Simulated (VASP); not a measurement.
# PtSe2 in VASP: single point with revPBE+D3(BJ)

Aim: the single point of PtSe2 with revPBE+D3(BJ).

Everything below comes from runs of VASP 6.6.1. Logs are shortened: lines on timing, memory, paths and dates and some standing lists are left out, and cuts for length are marked.

## 1. The cell of the first run

The cell holds a slab with vacuum, 3 atoms: a = 3.671 Å, b = 3.671 Å, c = 23.780 Å, α = 90.00°, β = 90.00°, γ = 120.00°.

## 2. Single point, revPBE+D3(BJ)

File INCAR:

```
SYSTEM = PtSe2
  PREC = Accurate
  ENCUT = 400
  EDIFF = 1E-6
  ISMEAR = 0
  SIGMA = 0.04
  LREAL = .FALSE.
  LASPH = .TRUE.
  NELM = 120
  ALGO = Normal
  ISIF = 2
  LWAVE = .FALSE.
  LCHARG = .FALSE.
  LDIPOL = .TRUE.
  IDIPOL = 3
  DIPOL = 0.5 0.5 0.619
  GGA = RE
  IVDW = 12
  NBANDS = 18
  GGA_COMPAT = .FALSE.
  NELMDL = -8
```

File KPOINTS:

```
regular mesh
0
G
  12 12 1
  0 0 0
```

File POSCAR:

```
PtSe2
1.0
    3.6705862519      0.0000000000      0.0000000000
   -1.8352931260      3.1788209410      0.0000000000
    0.0000000000      0.0000000000     23.7800000000
Se Pt
2 1
Direct
    0.0000000000      0.0000000000      0.5627871495
    0.3333333333      0.6666666667      0.6757034757
    0.6666666667      0.3333333333      0.6188752000
```

Potentials or basis: VASP PAW PBE potentials, release 64 (Se, Pt).

Started as:

```sh
> cat potpaw_PBE.64/Se/POTCAR potpaw_PBE.64/Pt/POTCAR > POTCAR
> mpirun -np 1 vasp_std > vasp.out
```

OUTCAR:

```text
SYSTEM = PtSe2
   PREC = Accurate
   ENCUT = 400
   EDIFF = 1E-6
   ISMEAR = 0
   LREAL = .FALSE.
   LASPH = .TRUE.
   NELM = 120
   ISIF = 2
   GGA = RE
   IVDW = 12
   NELMDL = -8
 IVDW          = 12

 ion  position               nearest neighbor table
   1  0.000  0.000  0.563-   3 2.50   3 2.50   3 2.50
   2  0.333  0.667  0.676-   3 2.51   3 2.51   3 2.51
   3  0.667  0.333  0.619-   1 2.50   1 2.50   1 2.50   2 2.51   2 2.51   2 2.51

  LATTYP: Found a hexagonal cell.
 ALAT       =     3.6705862519
 C/A-ratio  =     6.4785291417

  Lattice vectors:

 A1 = (   3.6705862519,   0.0000000000,   0.0000000000)
 A2 = (  -1.8352931260,   3.1788209410,   0.0000000000)
 A3 = (   0.0000000000,   0.0000000000,  23.7800000000)

Analysis of symmetry for initial positions (statically):
=====================================================================
 Subroutine PRICEL returns:
 Original cell was already a primitive cell.

 Routine SETGRP: Setting up the symmetry group for a
 hexagonal supercell.

 Subroutine GETGRP returns: Found  6 space group operations
 (whereof  6 operations were pure point group operations)
 out of a pool of 24 trial point group operations.

The static configuration has the point symmetry C_3v.

Analysis of symmetry for dynamics (positions and initial velocities):
=====================================================================
 Subroutine PRICEL returns:
 Original cell was already a primitive cell.

 Routine SETGRP: Setting up the symmetry group for a
 hexagonal supercell.

 Subroutine GETGRP returns: Found  6 space group operations
 (whereof  6 operations were pure point group operations)
 out of a pool of 24 trial point group operations.

The dynamic configuration has the point symmetry C_3v.

 Subroutine INISYM returns: Found  6 space group operations
 (whereof  6 operations are pure point group operations),
 and found     1 'primitive' translations

----------------------------------------------------------------------------------------

                                     Primitive cell

  volume of cell :     277.4683

  direct lattice vectors                    reciprocal lattice vectors
     3.670586252  0.000000000  0.000000000     0.272436045  0.157291024  0.000000000
    -1.835293126  3.178820941  0.000000000     0.000000000  0.314582047  0.000000000
     0.000000000  0.000000000 23.780000000     0.000000000  0.000000000  0.042052145

  length of vectors
     3.670586252  3.670586252 23.780000000     0.314582047  0.314582047  0.042052145

  position of ions in fractional coordinates (direct lattice)
     0.000000000  0.000000000  0.562787149
     0.333333333  0.666666667  0.675703476
     0.666666667  0.333333333  0.618875200

  ion indices of the primitive-cell ions
   primitive index   ion index
                 1           1
                 2           2
                 3           3

----------------------------------------------------------------------------------------

 KPOINTS: regular mesh

Automatic generation of k-mesh.
 Grid dimensions read from file:
 generate k-points for:   12   12    1

 Generating k-lattice:

  Cartesian coordinates                     Fractional coordinates (reciprocal lattice)
     0.022703004  0.013107585  0.000000000     0.083333333  0.000000000  0.000000000
     0.000000000  0.026215171  0.000000000     0.000000000  0.083333333  0.000000000
     0.000000000  0.000000000  0.042052145     0.000000000  0.000000000  1.000000000

  Length of vectors
     0.026215171  0.026215171  0.042052145

  Shift w.r.t. Gamma in fractional coordinates (k-lattice)
     0.000000000  0.000000000  0.000000000

 Subroutine IBZKPT returns following result:
 ===========================================

 Found     19 irreducible k-points:

 Following reciprocal coordinates:
            Coordinates               Weight
  0.000000  0.000000  0.000000      1.000000
  0.083333  0.000000  0.000000      6.000000
  0.166667  0.000000  0.000000      6.000000
  0.250000  0.000000  0.000000      6.000000
  0.333333 -0.000000  0.000000      6.000000
  0.416667 -0.000000  0.000000      6.000000
[... 11 lines left out ...]
  0.333333  0.250000  0.000000     12.000000
  0.333333  0.333333  0.000000      2.000000
   k-points           NKPTS =     19   k-points in BZ     NKDIM =     19   number of bands    NBANDS=     18
   number of dos      NEDOS =    301   number of ions     NIONS =      3
   total plane-waves  NPLWV =  92160
   dimension x,y,z NGX =    24 NGY =   24 NGZ =  160
   dimension x,y,z NGXF=    48 NGYF=   48 NGZF=  320
   ions per type =               2   1
   NGX,Y,Z   is equivalent  to a cutoff of  10.87, 10.87, 11.19 a.u.
   NGXF,Y,Z  is equivalent  to a cutoff of  21.74, 21.74, 22.37 a.u.
 SYSTEM =  PtSe2
   PREC   = accura    normal or accurate (medium, high low for compatibility)
   ISTART =      0    job   : 0-new  1-cont  2-samecut
   ICHARG =      2    charge: 1-file 2-atom 10-const
   ISPIN  =      1    spin polarized calculation?
   LNONCOLLINEAR =      F non collinear calculations
   LSORBIT =      F    spin-orbit coupling
   LASPH  =      T    aspherical Exc in radial PAW
   ENCUT  =  400.0 eV  29.40 Ry    5.42 a.u.   5.99  5.99 38.78*2*pi/ulx,y,z
   NELM   =    120;   NELMIN=  2; NELMDL= -8     # of ELM steps
   EDIFF  = 0.1E-05   stopping-criterion for ELM
   LREAL  =      F    real-space projection
[... 7 lines left out ...]
   TEBEG  =    0.0;   TEEND  =   0.0 temperature during run
   PSTRESS=    0.0 pullay stress
   NELECT =      22.0000    total number of electrons
   NUPDOWN=      -1.0000    fix difference up-down
   EMIN   =  10.00;   EMAX   =-10.00  energy-range for DOS
   EFERMI =   0.00;   METHOD = LEGACY
   ISMEAR =     0;   SIGMA  =   0.04  broadening in eV -4-tet -1-fermi 0-gaus
   EFERMI_NEDOS =   21; number of points for ismear=-14 and -15
   IALGO  =     38    algorithm
   IMIX   =      4    mixing-type and parameters
     AMIX     =   0.40;   BMIX     =  1.00
     AMIX_MAG =   1.60;   BMIX_MAG =  1.00
  volume/ion in A,a.u.               =      92.49       624.15
  Fermi-wavevector in a.u.,A,eV,Ry     =   0.703306  1.329057  6.729986  0.494640
  Thomas-Fermi vector in A             =   1.788242
   LORBIT       =      0    0 simple, 1 ext, 2 COOP (PROOUT), +10 PAW based schemes
   GGA     = RE    functional components
   LHFCALC =     F    Hartree Fock is set to
   AEXX    =    0.0000 exact exchange contribution
   IVDW    =    12    specifies the selected vdW correction
   LEPSILON=     F    determine dielectric tensor
   LRPA    =     F    only Hartree local field effects (RPA)
 non-spin polarized calculation
 Gauss-broadening in eV      SIGMA  =   0.04
  energy-cutoff  :      400.00
  volume of cell :      277.47
 maximum number of plane-waves:      5106
 NGX is ok and might be reduce to    24
   NGX = 11   NGY = 11   NGZ = 77

 dipolmoment           0.000000      0.000000     -0.000084 electrons x Angstroem

 number of electron      22.0000005 magnetization

 dipolmoment           0.000000      0.000000      0.000167 electrons x Angstroem

 Free energy of the ion-electron system (eV)
  ---------------------------------------------------
  ext. energy  EPLUGINS =         0.00000000
  ---------------------------------------------------
  free energy    TOTEN  =       -13.22314605 eV

  energy without entropy =      -13.22314605  energy(sigma->0) =      -13.22314605

 E-fermi :  -2.8322     XC(G=0):  -2.9607

 val. band max:       -3.0598133101   @ k =   0.0833   0.0000   0.0000
 cond. band min:      -1.6912555827   @ k =   0.2500   0.0000   0.0000
 fundamental gap:      1.3685577275
 Fermi energy:        -2.8322019244

 k-point     1 :       0.0000    0.0000    0.0000
  band No.  band energies     occupation
      1     -17.2094      2.00000
      2     -15.4626      2.00000
      3      -8.3840      2.00000
      4      -8.2209      2.00000
      5      -8.2209      2.00000
      6      -6.0421      2.00000
[... 10 lines left out ...]
     17       2.5205      0.00000
     18       3.1507      0.00000

 k-point     2 :       0.0833    0.0000    0.0000
  band No.  band energies     occupation
      1     -17.1319      2.00000
      2     -15.4633      2.00000
      3      -8.3074      2.00000
      4      -8.2414      2.00000
      5      -8.1761      2.00000
      6      -6.1474      2.00000
[... 10 lines left out ...]
     17       2.9554      0.00000
     18       3.3113      0.00000

 k-point     3 :       0.1667    0.0000    0.0000
  band No.  band energies     occupation
      1     -16.9092      2.00000
      2     -15.4663      2.00000
      3      -8.2894      2.00000
      4      -8.0708      2.00000
      5      -8.0596      2.00000
      6      -6.5365      2.00000
[... 10 lines left out ...]
     17       3.3524      0.00000
     18       3.4464      0.00000

 k-point     4 :       0.2500    0.0000    0.0000
  band No.  band energies     occupation
      1     -16.5734      2.00000
      2     -15.4731      2.00000
      3      -8.3084      2.00000
      4      -7.9270      2.00000
      5      -7.7913      2.00000
      6      -7.1398      2.00000
[... 270 lines left out ...]
      4      -8.0293      2.00000
      5      -7.5597      2.00000
      6      -6.9263      2.00000
[... 10 lines left out ...]
     17       5.2325      0.00000
     18       5.2840      0.00000

 k-point    18 :       0.3333    0.2500    0.0000
  band No.  band energies     occupation
      1     -15.5740      2.00000
      2     -15.4937      2.00000
      3      -8.6981      2.00000
      4      -8.0694      2.00000
      5      -7.6713      2.00000
      6      -6.7645      2.00000
[... 10 lines left out ...]
     17       5.5037      0.00000
     18       6.0335      0.00000

 k-point    19 :       0.3333    0.3333    0.0000
  band No.  band energies     occupation
      1     -15.5218      2.00000
      2     -15.4804      2.00000
      3      -8.4347      2.00000
      4      -8.1049      2.00000
      5      -8.0783      2.00000
      6      -6.6560      2.00000
[... 10 lines left out ...]
     17       5.7542      0.00000
     18       6.0712      0.00000

------------------------ aborting loop because EDIFF is reached ----------------------------------------

 vacuum level on the upper side and lower side of the slab       (xc-potential included)        -0.007        -0.007

 Edisp (eV)   -1.83001

 E8    (eV) :    -1.3193

  FORCE on cell =-STRESS in cart. coord.  units (eV):
  Direction    XX          YY          ZZ          XY          YZ          ZX
  --------------------------------------------------------------------------------------
  -------------------------------------------------------------------------------------
  Total       0.46896     0.46896     0.19465    -0.00000     0.00000     0.00000
  in kB       2.70788     2.70788     1.12395    -0.00000     0.00000     0.00000
  external pressure =        2.18 kB  Pullay stress =        0.00 kB

 VOLUME and BASIS-vectors are now :
 -----------------------------------------------------------------------------
  energy-cutoff  :      400.00
  volume of cell :      277.47
      direct lattice vectors                 reciprocal lattice vectors
     3.670586252  0.000000000  0.000000000     0.272436045  0.157291024  0.000000000
    -1.835293126  3.178820941  0.000000000     0.000000000  0.314582047  0.000000000
     0.000000000  0.000000000 23.780000000     0.000000000  0.000000000  0.042052145

 POSITION                                       TOTAL-FORCE (eV/Angst)
 -----------------------------------------------------------------------------------
      0.00000      0.00000     13.38308        -0.000000      0.000000     -0.156588
     -0.00000      2.11921     16.06823         0.000000     -0.000000      0.009457
      1.83529      1.05961     14.71685         0.000000      0.000000      0.147131
 -----------------------------------------------------------------------------------
    total drift:                                0.000000     -0.000000     -0.000209

  FREE ENERGIE OF THE ION-ELECTRON SYSTEM (eV)
  ---------------------------------------------------
  free  energy   TOTEN  =       -15.0531543824 eV

  energy  without entropy=      -15.0531543824  energy(sigma->0) =      -15.05315438

 vacuum level on the upper side and lower side of the slab         2.417         2.416
```

It took 61 s on 1 thread of Intel Xeon 8481C, shared host; peak memory 0.3 GiB.

Results:

* Free energy: -15.0532 eV
* Largest force: 0.157 eV/Å
* Band gap on the k mesh: 1.37 eV (least direct gap 1.68 eV)
* Dispersion energy per atom: -0.610 eV

Forces in eV/Å, atoms in the order of the input:
```
Se   0.000  0.000 -0.157
Se   0.000  0.000  0.009
Pt   0.000  0.000  0.147
```

Caveat: the PAW data sets were made with another functional, which shifts forces and pressure a little; spin-orbit coupling is left out, which moves the levels of the heavy elements.
